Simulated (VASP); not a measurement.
Set up this calculation in VASP 6.6.1, as the native input.

- Task: single point
- Functional: PBE
- Dispersion: D3(BJ)
- Potentials or basis: VASP PAW PBE potentials, release 64 (H, Si, Al, Cl)
- Cutoff: 400 eV
- k mesh: 1 × 1 × 1
- Occupations: fermi-dirac, width 0.002 eV
- Spin: no spin polarisation
- Dipole correction: no
- Further INCAR settings: LREAL = Auto; ALGO = Normal; EDIFF = 1e-06; NBANDS = 80; NELMDL = -8

The structure of AlSi20H10Cl3 lies in POSCAR:

```
AlSi20H10Cl3
1.0
    7.6791800000      0.0000000000      0.0000000000
    0.0000000000      7.6791800000      0.0000000000
    0.0000000000      0.0000000000     22.2543620000
H Si Al Cl
10 20 1 3
Direct
    0.4093926695      0.0000000000      0.0449350109
    0.0906086327      0.0000000000      0.0449350109
    0.9093939718      0.0000000000      0.0449350109
    0.5906099349      0.0000000000      0.0449350109
    0.4093926695      0.5000013022      0.0449350109
    0.0906086327      0.5000013022      0.0449350109
    0.9093939718      0.5000013022      0.0449350109
    0.5906099349      0.5000013022      0.0449350109
    0.2162600694      0.4427035178      0.3629580574
    0.8114277827      0.3799494217      0.3564155198
    0.2500006511      0.0000000000      0.0838262629
    0.7500019533      0.0000000000      0.0838262629
    0.2500006511      0.5000013022      0.0838262629
    0.7500019533      0.5000013022      0.0838262629
    0.2619941192      0.2502350511      0.1332008529
    0.7444284416      0.2455991395      0.1429517503
    0.2660830974      0.7573595097      0.1365844593
    0.7523589758      0.7559661318      0.1382425612
    0.0137775127      0.2237869147      0.1835100912
    0.4901695233      0.2328243380      0.1861972048
    0.0130222237      0.7483611531      0.1871003986
    0.5066165919      0.7667615553      0.1950808565
    0.0143374683     -0.0088681344      0.2459383019
    0.5223734826      0.0207444024      0.2434848503
    0.0355897374      0.4945970794      0.2357065999
    0.5235845494      0.5144950372      0.2447969526
    0.2673853198      0.0949189887      0.2782465748
    0.7700431556      0.1399498384      0.2581785989
    0.2493886066      0.3828403554      0.2973843959
    0.7973507588      0.4129216922      0.2872335769
    0.5378959733      0.6154042489      0.3499718392
    0.5153284595      0.3984409794      0.4122742319
    0.7616959102      0.7967647587      0.3269920746
    0.3098507914      0.8188764946      0.3413892521
```

The input as run:

INCAR

```
SYSTEM = AlSi20H10Cl3
  ALGO = Normal
  EDIFF = 1E-6
  ENCUT = 400
  GGA = PE
  GGA_COMPAT = .FALSE.
  ISIF = 2
  ISMEAR = -1
  IVDW = 12
  LASPH = .TRUE.
  LCHARG = .FALSE.
  LREAL = Auto
  LWAVE = .FALSE.
  NBANDS = 80
  NELM = 120
  NELMDL = -8
  PREC = Accurate
  SIGMA = 0.002
```

KPOINTS

```
k-points
0
G
  1 1 1
  0 0 0
```

Potentials or basis: VASP PAW PBE potentials, release 64 (H, Si, Al, Cl).

Launch:

```console
$ cat potpaw_PBE.64/H/POTCAR potpaw_PBE.64/Si/POTCAR potpaw_PBE.64/Al/POTCAR potpaw_PBE.64/Cl/POTCAR > POTCAR
$ mpirun -np 1 vasp_gam > vasp.out
```

It gave:

```
Largest force              : 3.816 eV/Å
Band gap on the k mesh     : 0.75 eV
Dispersion energy per atom : -0.191 eV
```

Caveat: the k points lie up to 0.82 Å⁻¹ apart, too coarse for converged energies, forces and pressures; there is no dipole correction, which matters where the two faces differ.

It took 3.5 min on 1 thread of Intel Xeon 8481C (shared host), peak memory 0.75 GiB.
